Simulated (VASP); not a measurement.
# CaO (Pm-3m) in VASP: a series of runs, part 2 of 2

VASP 6.6.1. Earlier steps stand in the parts before.

### Step 3. Single point, PBE0

POSCAR

```
CaO
1.0
    2.9032089656      0.0000000000      0.0000000000
    0.0000000000      2.9032089656      0.0000000000
    0.0000000000      0.0000000000      2.9032089656
Ca O
1 1
Direct
    0.0000000000      0.0000000000      0.0000000000
    0.5000000000      0.5000000000      0.5000000000
```

INCAR.step1

```
SYSTEM = CaO
PREC = Accurate ; ENCUT = 520
EDIFF = 1E-5 ; ISMEAR = 0
SIGMA = 0.01 ; LREAL = .FALSE.
LASPH = .TRUE. ; NELM = 60
ALGO = Normal ; ISIF = 2
LWAVE = .TRUE. ; LCHARG = .FALSE.
GGA = PE ; NBANDS = 15
```

INCAR.step2

```
SYSTEM = CaO
PREC = Accurate ; ENCUT = 520
EDIFF = 1E-6 ; ISMEAR = 0
SIGMA = 0.01 ; LREAL = .FALSE.
LASPH = .TRUE. ; NELM = 60
ALGO = Normal ; ISIF = 2
LWAVE = .FALSE. ; LCHARG = .FALSE.
GGA = PE ; LHFCALC = .TRUE.
AEXX = 0.25 ; PRECFOCK = Normal
ISTART = 1 ; NBANDS = 15
```

KPOINTS

```
regular mesh
0
G
  6 6 6
  0 0 0
```

Potentials or basis: VASP PAW PBE potentials, release 64 (Ca_sv, O).

Started as:

```console
$ cat potpaw_PBE.64/Ca_sv/POTCAR potpaw_PBE.64/O/POTCAR > POTCAR
$ cp INCAR.step1 INCAR
$ mpirun -np 1 vasp_std > vasp.out
$ cp INCAR.step2 INCAR
$ mpirun -np 1 vasp_std > vasp.out
```

OUTCAR:

```text
SYSTEM = CaO
   PREC = Accurate
   ENCUT = 520
   EDIFF = 1E-6
   ISMEAR = 0
   LREAL = .FALSE.
   LASPH = .TRUE.
   NELM = 60
   ISIF = 2
   GGA = PE
   LHFCALC = .TRUE.
   AEXX = 0.25
   PRECFOCK = Normal
   ISTART = 1

 ion  position               nearest neighbor table
   1  0.000  0.000  0.000-   2 2.51   2 2.51   2 2.51   2 2.51   2 2.51   2 2.51   2 2.51   2 2.51

   2  0.500  0.500  0.500-   1 2.51   1 2.51   1 2.51   1 2.51   1 2.51   1 2.51   1 2.51   1 2.51

  LATTYP: Found a simple cubic cell.
 ALAT       =     2.9032089656

  Lattice vectors:

 A1 = (   2.9032089656,   0.0000000000,   0.0000000000)
 A2 = (   0.0000000000,   2.9032089656,   0.0000000000)
 A3 = (   0.0000000000,   0.0000000000,   2.9032089656)

Analysis of symmetry for initial positions (statically):
=====================================================================
 Subroutine PRICEL returns:
 Original cell was already a primitive cell.

 Routine SETGRP: Setting up the symmetry group for a
 simple cubic supercell.

 Subroutine GETGRP returns: Found 48 space group operations
 (whereof 48 operations were pure point group operations)
 out of a pool of 48 trial point group operations.

The static configuration has the point symmetry O_h .

Analysis of symmetry for dynamics (positions and initial velocities):
=====================================================================
 Subroutine PRICEL returns:
 Original cell was already a primitive cell.

 Routine SETGRP: Setting up the symmetry group for a
 simple cubic supercell.

 Subroutine GETGRP returns: Found 48 space group operations
 (whereof 48 operations were pure point group operations)
 out of a pool of 48 trial point group operations.

The dynamic configuration has the point symmetry O_h .

 Subroutine INISYM returns: Found 48 space group operations
 (whereof 48 operations are pure point group operations),
 and found     1 'primitive' translations

----------------------------------------------------------------------------------------

                                     Primitive cell

  volume of cell :      24.4701

  direct lattice vectors                    reciprocal lattice vectors
     2.903208966  0.000000000  0.000000000     0.344446442  0.000000000  0.000000000
     0.000000000  2.903208966  0.000000000     0.000000000  0.344446442  0.000000000
     0.000000000  0.000000000  2.903208966     0.000000000  0.000000000  0.344446442

  length of vectors
     2.903208966  2.903208966  2.903208966     0.344446442  0.344446442  0.344446442

  position of ions in fractional coordinates (direct lattice)
     0.000000000  0.000000000  0.000000000
     0.500000000  0.500000000  0.500000000

  ion indices of the primitive-cell ions
   primitive index   ion index
                 1           1
                 2           2

----------------------------------------------------------------------------------------

 KPOINTS: regular mesh

Automatic generation of k-mesh.
 Grid dimensions read from file:
 generate k-points for:    6    6    6

 Generating k-lattice:

[... 45 lines left out ...]
   NGXF,Y,Z  is equivalent  to a cutoff of  27.49, 27.49, 27.49 a.u.
 SYSTEM =  CaO
   PREC   = accura    normal or accurate (medium, high low for compatibility)
   ISTART =      1    job   : 0-new  1-cont  2-samecut
   ICHARG =      0    charge: 1-file 2-atom 10-const
   ISPIN  =      1    spin polarized calculation?
   LNONCOLLINEAR =      F non collinear calculations
   LSORBIT =      F    spin-orbit coupling
   LASPH  =      T    aspherical Exc in radial PAW
   ENCUT  =  520.0 eV  38.22 Ry    6.18 a.u.   5.40  5.40  5.40*2*pi/ulx,y,z
   NELM   =     60;   NELMIN=  2; NELMDL=  0     # of ELM steps
   EDIFF  = 0.1E-05   stopping-criterion for ELM
   LREAL  =      F    real-space projection
   EDIFFG = 0.1E-04   stopping-criterion for IOM
   NSW    =      0    number of steps for IOM
   IBRION =     -1    ionic relax: 0-MD 1-quasi-New 2-CG
   NFREE  =      0    steps in history (QN), initial steepest desc. (CG)
   ISIF   =      2    stress and relaxation
   ISYM   =      3    0-nonsym 1-usesym 2-fastsym
   POTIM  = 0.5000    time-step for ionic-motion
   TEBEG  =    0.0;   TEEND  =   0.0 temperature during run
   PSTRESS=    0.0 pullay stress
   NELECT =      16.0000    total number of electrons
   NUPDOWN=      -1.0000    fix difference up-down
   EMIN   =  10.00;   EMAX   =-10.00  energy-range for DOS
   EFERMI =   0.00;   METHOD = LEGACY
   ISMEAR =     0;   SIGMA  =   0.01  broadening in eV -4-tet -1-fermi 0-gaus
   EFERMI_NEDOS =   21; number of points for ismear=-14 and -15
   IALGO  =     38    algorithm
   IMIX   =      1    mixing-type and parameters
     AMIX     =   0.40;   BMIX     =  1.00
     AMIX_MAG =   1.60;   BMIX_MAG =  1.00
  volume/ion in A,a.u.               =      12.24        82.57
  Fermi-wavevector in a.u.,A,eV,Ry     =   1.420921  2.685151 27.470378  2.019016
  Thomas-Fermi vector in A             =   2.541785
   LORBIT       =      0    0 simple, 1 ext, 2 COOP (PROOUT), +10 PAW based schemes
   GGA     = PE    functional components
   LHFCALC =     T    Hartree Fock is set to
   PRECFOCK=normal    Normal, Fast or Accurate (Low or Medium for compatibility)
   ENCUT4O =  -1.0   cutoff for four orbital integrals eV
   NKREDX  =     1    reduce k-point grid by
   NKREDY  =     1    reduce k-point grid by
   NKREDZ  =     1    reduce k-point grid by
   AEXX    =    0.2500 exact exchange contribution
   HFSCREEN=    0.0000 screening length (either q_TF or 0.3 A-1)
   HFSCREENC=   0.0000 screening length for correlation (either q_TF or 0.3 A-1)
   ENCUTFOCK=  -1.0 apply spherical cutoff to Coloumb kernel
   IVDW    =     0    specifies the selected vdW correction
   LEPSILON=     F    determine dielectric tensor
   LRPA    =     F    only Hartree local field effects (RPA)
 non-spin polarized calculation
 Gauss-broadening in eV      SIGMA  =   0.01
  energy-cutoff  :      520.00
  volume of cell :       24.47
 maximum number of plane-waves:       691
 NGX is ok and might be reduce to    24

 number of electron      15.9999997 magnetization

 Free energy of the ion-electron system (eV)
  ---------------------------------------------------
  ext. energy  EPLUGINS =         0.00000000
  ---------------------------------------------------
  free energy    TOTEN  =       -14.46456043 eV

  energy without entropy =      -14.46456043  energy(sigma->0) =      -14.46456043

 E-fermi :   2.8990     XC(G=0):  -8.8452

 val. band max:        2.8139285497   @ k =   0.5000   0.5000   0.0000
 cond. band min:       8.0424197389   @ k =   0.0000   0.0000   0.0000
 fundamental gap:      5.2284911892
 Fermi energy:         2.8990256229

 k-point     1 :       0.0000    0.0000    0.0000
  band No.  band energies     occupation
      1     -39.2241      2.00000
      2     -18.1641      2.00000
      3     -18.1641      2.00000
      4     -18.1641      2.00000
      5     -15.2542      2.00000
      6       2.4638      2.00000
      7       2.4638      2.00000
      8       2.4638      2.00000
      9       8.0424      0.00000
     10       8.0424      0.00000
     11      10.3121      0.00000
     12      14.2933      0.00000
     13      14.2933      0.00000
     14      14.2933      0.00000
[... 329 lines left out ...]
      2     -18.9239      2.00000
      3     -18.9239      2.00000
      4     -18.9239      2.00000
      5     -13.9320      2.00000
      6      -0.8971      2.00000
      7      -0.8971      2.00000
      8      -0.8971      2.00000
      9      13.7068      0.00000
     10      13.7068      0.00000
     11      13.7068      0.00000
     12      16.0637      0.00000
     13      16.0637      0.00000
     14      17.8448      0.00000
     15      17.8448      0.00000

------------------------ aborting loop because EDIFF is reached ----------------------------------------

  FORCE on cell =-STRESS in cart. coord.  units (eV):
  Direction    XX          YY          ZZ          XY          YZ          ZX
  --------------------------------------------------------------------------------------
  -------------------------------------------------------------------------------------
  Total        0.1717854      0.1717854      0.1717854     -0.0000000     -0.0000000      0.0000000
  in kB       11.2476552     11.2476552     11.2476552     -0.0000000     -0.0000000      0.0000000
  external PRESSURE =      11.2476552 kB  Pullay stress =       0.0000000 kB

 VOLUME and BASIS-vectors are now :
 -----------------------------------------------------------------------------
  energy-cutoff  :      520.00
  volume of cell :       24.47
      direct lattice vectors                 reciprocal lattice vectors
     2.903208966  0.000000000  0.000000000     0.344446442  0.000000000  0.000000000
     0.000000000  2.903208966  0.000000000     0.000000000  0.344446442  0.000000000
     0.000000000  0.000000000  2.903208966     0.000000000  0.000000000  0.344446442

 POSITION                                       TOTAL-FORCE (eV/Angst)
 -----------------------------------------------------------------------------------
      0.00000      0.00000      0.00000         0.000000      0.000000      0.000000
      1.45160      1.45160      1.45160         0.000000      0.000000      0.000000
 -----------------------------------------------------------------------------------
    total drift:                                0.000000     -0.000000      0.000000

  FREE ENERGIE OF THE ION-ELECTRON SYSTEM (eV)
  ---------------------------------------------------
  free  energy   TOTEN  =       -14.4645604329 eV

  energy  without entropy=      -14.4645604329  energy(sigma->0) =      -14.46456043
```

Wall time 52 min (1 thread of Intel Xeon 8259CL, shared host); peak memory 0.13 GiB.

Results:

```yaml
Free_energy: -14.4646 eV
Pressure: 1.1 GPa
Band_gap_on_the_k_mesh: 5.23 eV (least direct gap 5.58 eV)
```

Caveat: the structure was generated, so it needn't be the stable form of CaO; the PAW data sets were made with another functional, which shifts forces and pressure a little. A k mesh can miss the band edges.
